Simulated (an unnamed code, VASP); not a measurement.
## MgI2 in VASP and in the unnamed code

The input POSCAR:

```
MgI2
1.0
    4.3929270632      0.0000000000      0.0000000000
   -2.1964635316      3.6002521375      0.0000000000
    0.0000000000      0.0000000000      6.8733251562
Mg I
1 2
Direct
    0.0000000000      0.0000000000      0.0000000000
    0.3327795647      0.6655591294      0.2378096679
    0.6672204353      0.3344408706      0.7621903321
```

Contents of INCAR.step1:

```
  PREC = Accurate
  ENCUT = 520
  EDIFF = 1E-5
  ISMEAR = 0
  SIGMA = 0.01
  LREAL = F
  LASPH = T
  NELM = 60
  ALGO = Normal
  ISIF = 2
  LWAVE = T
  LCHARG = F
  GGA = PE
  NBANDS = 15
  KPAR = 4
```

The input INCAR.step2:

```
  PREC = Accurate
  ENCUT = 520
  EDIFF = 1E-7
  ISMEAR = 0
  SIGMA = 0.01
  LREAL = F
  LASPH = T
  NELM = 60
  ALGO = Normal
  ISIF = 2
  LWAVE = F
  LCHARG = F
  GGA = PE
  LHFCALC = T
  HFSCREEN = 0.2079
  PRECFOCK = Normal
  ISTART = 1
  NBANDS = 15
  KPAR = 4
```

File KPOINTS:

```
Automatic mesh
0
Gamma
  6 6 4
```

Input for the unnamed code:

```yaml
crystal:
  lattice:
    - [4.3929270632, 0.0, 0.0]
    - [-2.1964635316, 3.6002521375, 0.0]
    - [0.0, 0.0, 6.8733251562]
  atoms:
    - { symbol: Mg, position: [0.0, 0.0, 0.0] }
    - { symbol: I, position: [0.3327795647, 0.6655591294, 0.2378096679] }
    - { symbol: I, position: [0.6672204353, 0.3344408706, 0.7621903321] }
kpoints:
  mp_grid: { grid: [6, 6, 4] }
  band_path:
    path:
      - [0.0, 0.0, 0.0]
      - [0.5, 0.0, 0.0]
      - [0.3333333333, 0.3333333333, 0.0]
      - [0.0, 0.0, 0.5]
      - [0.5, 0.0, 0.5]
      - [0.3333333333, 0.3333333333, 0.5]
      - [0.0, 0.46875, 0.260417]
    npoints: 1
hamiltonian:
  xc: hse06
scf:
  occupations: { method: fixed }
  n_extra_bands: 4
output:
  forces: true
  stress: true
  eigenvalues: true
```

Change from the starting cell: uniaxial_x strain +5.7%.

Alike in both runs: task single point; functional HSE06; k mesh 6 × 6 × 4; no spin polarisation.

|  | VASP | unnamed code |
| --- | --- | --- |
| version | VASP 6.6.1 | unnamed code |
| potentials or method | VASP PAW PBE potentials, release 64 (Mg, I) | plane waves, PAW |
| plane-wave cutoff (eV) | 520 | 420 |
| occupations | gaussian, width 0.01 eV | fixed |
| valence electrons in the cell | 16 | 44 |

```csv
,VASP,unnamed code,unnamed code less VASP
gap on the k mesh at the Fermi level (eV),4.11,4.14,+0.023
pressure (GPa),-0.8,-0.7,+0.12
"traceless stress, the component that is largest in VASP (GPa)",-1.14,-1.15,-0.002
rms of the force components (eV/Å),0.062,0.053,-0.0090
```

Atom by atom the forces differ by 0.009 eV/Å (rms over components). VASP's potentials hold 16 valence electrons a cell and the unnamed code's 44, so a difference there can come from the potentials and not from the codes. The unnamed code's warnings: stress exchange threshold loose, stress scf threshold loose.

Neither program's run includes spin-orbit coupling.

Cost of the runs:

|  | VASP | unnamed code |
| --- | --- | --- |
| wall time | not given | 99 s |
| run on | 4 cores (one MPI rank each) | 4 threads |
| processor | Intel Xeon Platinum 8175M (Skylake/Cascade Lake) | not recorded |
| launch command | `mpirun -np 4 vasp_std > vasp.out` | `dft run input.yaml --threads 4 --pin off --max-ram 3686MiB --backend cpu --events-out ev --progress --plain --runs-dir out` |

Each time is that of a single run on a host shared with other jobs, which can slow it. A run may also have computed things that aren't shown. The unnamed code was a development build.
